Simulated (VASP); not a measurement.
# Be7S (P-6m2) in VASP: notebook, part 2 of 2

VASP 6.6.1. The steps go on from the part before.

## (3) Single point, PBE

Contents of INCAR:

```
SYSTEM = Be7S
PREC     = Accurate       ! precision mode
ENCUT    = 600            ! plane-wave cutoff, eV
EDIFF    = 1E-6           ! SCF threshold, eV
ISMEAR   = 0              ! smearing method
SIGMA    = 0.2            ! smearing width, eV
LREAL    = .FALSE.        ! projectors in reciprocal space
LASPH    = .TRUE.         ! aspherical terms in the spheres
NELM     = 120            ! most SCF steps
ALGO     = Normal         ! electronic algorithm
ISIF     = 2              ! what is computed and relaxed
LWAVE    = .FALSE.        ! write WAVECAR
LCHARG   = .FALSE.        ! write CHGCAR
GGA      = PE             ! functional
NBANDS   = 20             ! bands
GGA_COMPAT= .FALSE.
```

Contents of KPOINTS:

```
Automatic mesh
0
G
  4 4 4
  0 0 0
```

Contents of POSCAR:

```
Be7S
1.0
    4.4635185246     -0.0000000025      0.0000000000
   -2.2317592602      3.8655204338      0.0000000000
    0.0000000000      0.0000000000      4.3844122150
Be S
7 1
Direct
    0.1681878392      0.3363756784      0.5000000000
    0.6636243216      0.8318121608      0.5000000000
    0.1681878392      0.8318121608      0.5000000000
    0.8363803095      0.1636196905      0.0000000000
    0.3272393809      0.1636196905      0.0000000000
    0.8363803095      0.6727606191      0.0000000000
    0.3333333333      0.6666666667      0.0000000000
    0.6666666667      0.3333333333      0.5000000000
```

Potentials or basis: VASP PAW PBE potentials, release 64 (Be, S).

Command:

```
cat potpaw_PBE.64/Be/POTCAR potpaw_PBE.64/S/POTCAR > POTCAR
mpirun -np 1 vasp_std > vasp.out
```

OUTCAR:

```text
SYSTEM = Be7S
   PREC = Accurate
   ENCUT = 600
   EDIFF = 1E-6
   ISMEAR = 0
   LREAL = .FALSE.
   LASPH = .TRUE.
   NELM = 120
   ISIF = 2
   GGA = PE

 ion  position               nearest neighbor table
   1  0.168  0.336  0.500-   2 2.21   3 2.21   8 2.23   8 2.23   2 2.25   3 2.25
   2  0.664  0.832  0.500-   1 2.21   3 2.21   8 2.23   8 2.23   1 2.25   3 2.25
   3  0.168  0.832  0.500-   2 2.21   1 2.21   8 2.23   8 2.23   2 2.25   1 2.25
   4  0.836  0.164  0.000-   5 2.19   6 2.19   7 2.23   7 2.23   5 2.27   6 2.27   8 2.55   8 2.55

[... 481 lines left out ...]
  Total       -0.0067236     -0.0067236      0.1179726      0.0000000     -0.0000000      0.0000000
  in kB       -0.1424017     -0.1424017      2.4985907      0.0000000     -0.0000000      0.0000000
  external PRESSURE =       0.7379291 kB  Pullay stress =       0.0000000 kB

 VOLUME and BASIS-vectors are now :
 -----------------------------------------------------------------------------
  energy-cutoff  :      600.00
  volume of cell :       75.65
      direct lattice vectors                 reciprocal lattice vectors
     4.463518525 -0.000000003  0.000000000     0.224038501  0.129348689  0.000000000
    -2.231759260  3.865520434  0.000000000     0.000000000  0.258697378  0.000000000
     0.000000000  0.000000000  4.384412215     0.000000000  0.000000000  0.228080744

 POSITION                                       TOTAL-FORCE (eV/Angst)
 -----------------------------------------------------------------------------------
      0.00000      1.30027      2.19221        -0.000000     -0.012254      0.000000
      1.10569      3.21539      2.19221         0.010612      0.006127      0.000000
     -1.10569      3.21539      2.19221        -0.010612      0.006127      0.000000
      3.36804      0.63248      0.00000        -0.009386      0.005419     -0.000000
      1.09548      0.63248      0.00000         0.009386      0.005419     -0.000000
      2.23176      2.60057      0.00000        -0.000000     -0.010838     -0.000000
      0.00000      2.57701      0.00000         0.000000      0.000000     -0.000000
      2.23176      1.28851      2.19221         0.000000     -0.000000     -0.000000
 -----------------------------------------------------------------------------------
    total drift:                               -0.000000      0.000000      0.000000

  FREE ENERGIE OF THE ION-ELECTRON SYSTEM (eV)
  ---------------------------------------------------
  free  energy   TOTEN  =       -28.1538360432 eV

  energy  without entropy=      -28.1291942260  energy(sigma->0) =      -28.14151513
```

OSZICAR:

```text
N       E                     dE             d eps       ncg     rms          rms(c)
DAV:   1     0.389792381272E+02    0.38979E+02   -0.87050E+03   480   0.959E+02
DAV:   2    -0.250308800376E+02   -0.64010E+02   -0.60419E+02   636   0.165E+02
DAV:   3    -0.288433674737E+02   -0.38125E+01   -0.37452E+01   636   0.344E+01
DAV:   4    -0.288889730349E+02   -0.45606E-01   -0.45542E-01   632   0.473E+00
DAV:   5    -0.288894655526E+02   -0.49252E-03   -0.49244E-03   604   0.478E-01    0.138E+01
DAV:   6    -0.282322124657E+02    0.65725E+00   -0.86261E-01   620   0.519E+00    0.756E+00
DAV:   7    -0.281639075104E+02    0.68305E-01   -0.34550E-01   596   0.299E+00    0.329E+00
DAV:   8    -0.281553218309E+02    0.85857E-02   -0.44159E-02   592   0.128E+00    0.527E-01
DAV:   9    -0.281538291412E+02    0.14927E-02   -0.58467E-03   580   0.485E-01    0.178E-01
DAV:  10    -0.281538477264E+02   -0.18585E-04   -0.55464E-04   584   0.140E-01    0.841E-02
DAV:  11    -0.281538363011E+02    0.11425E-04   -0.24928E-05   620   0.307E-02    0.474E-02
DAV:  12    -0.281538361907E+02    0.11043E-06   -0.12615E-05   624   0.190E-02    0.835E-03
DAV:  13    -0.281538360432E+02    0.14747E-06   -0.41315E-07   368   0.392E-03
   1 F= -.28153836E+02 E0= -.28141515E+02  d E =-.246418E-01
```

stdout:

```text
POSCAR found type information on POSCAR BeS
 POSCAR found :  2 types and       8 ions
 scaLAPACK will be used
 LDA part: xc-table for (Slater+PW92), standard interpolation
 POSCAR, INCAR and KPOINTS ok, starting setup
 FFT: planning ... GRIDC
 FFT: planning ... GRID_SOFT
 FFT: planning ... GRID
 WAVECAR not read
 entering main loop
```

Run time: 14 s. Hardware: 1 thread of AMD EPYC 9R45 (Zen 5), shared host; peak memory 0.17 GiB.

What came out:

| Quantity | Value |
| --- | --- |
| Free energy | -28.1538 eV |
| Pressure | 0.1 GPa |
| Largest force | 0.012 eV/Å |
| Band gap on the k mesh | zero (band 10 reaches 8.55 eV, above the bottom of band 11 at 5.75 eV) |

Forces in eV/Å, atoms in the order of the input:
```
Be   0.000 -0.012  0.000
Be   0.011  0.006  0.000
Be  -0.011  0.006  0.000
Be  -0.009  0.005  0.000
Be   0.009  0.005  0.000
Be   0.000 -0.011  0.000
Be   0.000  0.000  0.000
S    0.000  0.000  0.000
```

Caveat: the k points lie up to 0.41 Å⁻¹ apart.

## (4) Single point, PBE

This run uses another cell than the first one, of 9.44 Å³/atom, 0.998 times its volume.

Contents of INCAR:

```
ALGO = Normal ; EDIFF = 1E-6
ENCUT = 600 ; GGA = PE
GGA_COMPAT = False ; ISIF = 2
ISMEAR = 0 ; LASPH = True
LCHARG = False ; LREAL = False
LWAVE = False ; NBANDS = 20
NELM = 120 ; PREC = Accurate
SIGMA = 0.2
```

Contents of KPOINTS:

```
k-points
0
Gamma
  4 4 4
```

Contents of POSCAR:

```
Be7S
1.0
    4.4607547235      0.0000000000      0.0000000000
   -2.2303773617      3.8631269106      0.0000000000
    0.0000000000      0.0000000000      4.3821218030
Be S
7 1
Direct
    0.1650872306      0.3301744612      0.0000000000
    0.1650872306      0.8349127694      0.0000000000
    0.6698255388      0.8349127694      0.0000000000
    1.0052955619      0.5026477810      0.5000000000
    0.4973522190      0.5026477810      0.5000000000
    0.4973522190     -0.0052955619      0.5000000000
    0.0000000000      0.0000000000      0.5000000000
    0.6666666667      0.3333333333      0.0000000000
```

Command:

```
cat potpaw_PBE.64/Be/POTCAR potpaw_PBE.64/S/POTCAR > POTCAR
mpirun -np 1 vasp_std > vasp.out
```

Run time: 14 s. Hardware: 1 thread of AMD EPYC 9R45 (Zen 5), shared host; peak memory 0.17 GiB.

Results (log left out):

```
Free energy            : -28.1536 eV
Pressure               : 0.2 GPa
Largest force          : 0.030 eV/Å
Band gap on the k mesh : zero (band 10 reaches 8.56 eV, above the bottom of band 11 at 5.77 eV)
```

Forces on the atoms (eV/Å):
```
Be   0.000  0.018  0.000
Be   0.016 -0.009  0.000
Be  -0.016 -0.009  0.000
Be   0.026  0.015  0.000
Be  -0.026  0.015  0.000
Be   0.000 -0.030  0.000
Be   0.000  0.000  0.000
S    0.000  0.000  0.000
```

Levels at points of the mesh, in eV from the Fermi level:
```csv
k point,band 6,band 7,band 8,band 9,band 10,band 11,band 12,band 13,band 14,band 15
"(0.00, 0.00, 0.00)",-4.57,-3.60,-3.54,-3.54,-1.00,-0.02,1.95,1.95,2.06,2.06
"(0.50, 0.00, 0.00)",-4.21,-4.14,-3.89,-2.11,-0.89,-0.27,0.40,0.43,1.24,1.61
"(0.00, 0.00, 0.50)",-4.83,-3.85,-3.41,-3.41,-0.24,-0.07,-0.07,0.62,0.62,2.16
"(0.50, 0.00, 0.50)",-5.47,-4.58,-3.94,-0.78,0.86,1.30,1.52,3.24,3.62,3.64
```

Caveat: the k points lie up to 0.41 Å⁻¹ apart.

## (5) The runs side by side

```tsv
cell	gap on the mesh (eV)	pressure (GPa)	largest force (eV/Å)
a = 4.461, b = 4.461, c = 4.391 Å, angles 90.0, 90.0, 120.0°, 8 atoms	none	0.1	0.02
a = 4.464, b = 4.464, c = 4.384 Å, angles 90.0, 90.0, 120.0°, 8 atoms	none	0.1	0.01
a = 4.461, b = 4.461, c = 4.382 Å, angles 90.0, 90.0, 120.0°, 8 atoms	none	0.2	0.03
```

Alike in all rows: task single point; level PBE; potentials or basis VASP PAW PBE potentials, release 64 (Be, S); no spin polarisation; k mesh 4 × 4 × 4; cutoff (eV) 600; smearing gaussian 0.2 eV.

Caveats: all runs use coarse meshes.

Absolute energies hang on the potentials; compare differences alone.
